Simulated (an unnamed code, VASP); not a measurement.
**Sc2Al: VASP beside the unnamed code**

```
Sc Al
1.0
     4.85090    0.00000    0.00000
    -2.42545    4.20100    0.00000
     0.00000    0.00000   25.64954
Sc Al
8 4
Cartesian
  2.4254 1.4003 7.4666
  0.0000 0.0000 8.9142
  0.0000 2.8007 10.5782
  0.0000 0.0000 12.0728
  2.4254 1.4003 13.5420
  0.0000 0.0000 15.1228
  0.0000 2.8007 16.4817
  0.0000 0.0000 18.1136
  0.0000 2.8007 7.7293
  2.4254 1.4003 10.4905
  0.0000 2.8007 13.5627
  2.4254 1.4003 16.7801
```

Alike in both runs: functional PBEsol; k mesh 9 × 9 × 1; occupations gaussian, width 0.1 eV; no spin polarisation.

The unnamed code relaxed the structure, and its values are those at the end. VASP's run is a single point on that final structure, the one shown.

|  | VASP | unnamed code |
| --- | --- | --- |
| version | VASP 6.6.1 | unnamed code |
| potentials or method | VASP PAW PBE potentials, release 64 (Sc_sv, Al) | scalar-relativistic, plane waves, PAW |
| plane-wave cutoff (eV) | 520 | 420 |
| valence electrons in the cell | 100 | 100 |

|  | VASP | unnamed code | unnamed code less VASP |
| --- | --- | --- | --- |
| gap on the k mesh at the Fermi level (eV) | none | none | - |
| rms of the force components (eV/Å) | 0.003 | 0.003 | -0.0004 |

VASP's potentials were made for PBE, not for PBEsol. A gap of «none» marks a metal or a gap that the smearing closes. With one functional, cell and mesh, what is left measures potentials, basis and numerics. The unnamed code's warnings: xc potential rough in thin density.

Time and hardware:

- unnamed code: 6.3 min of wall time on 1 thread of an Intel Xeon at 2.5 GHz (Skylake/Cascade Lake), started by `dft run input.yaml --threads 1 --pin off --max-ram 2560MiB --backend cpu --events-out ev --progress --plain --runs-dir out`.

Each run was timed once on a shared host, so it is rough. The unnamed code's time covers its whole relaxation, of 5 steps. The unnamed code was a development build.
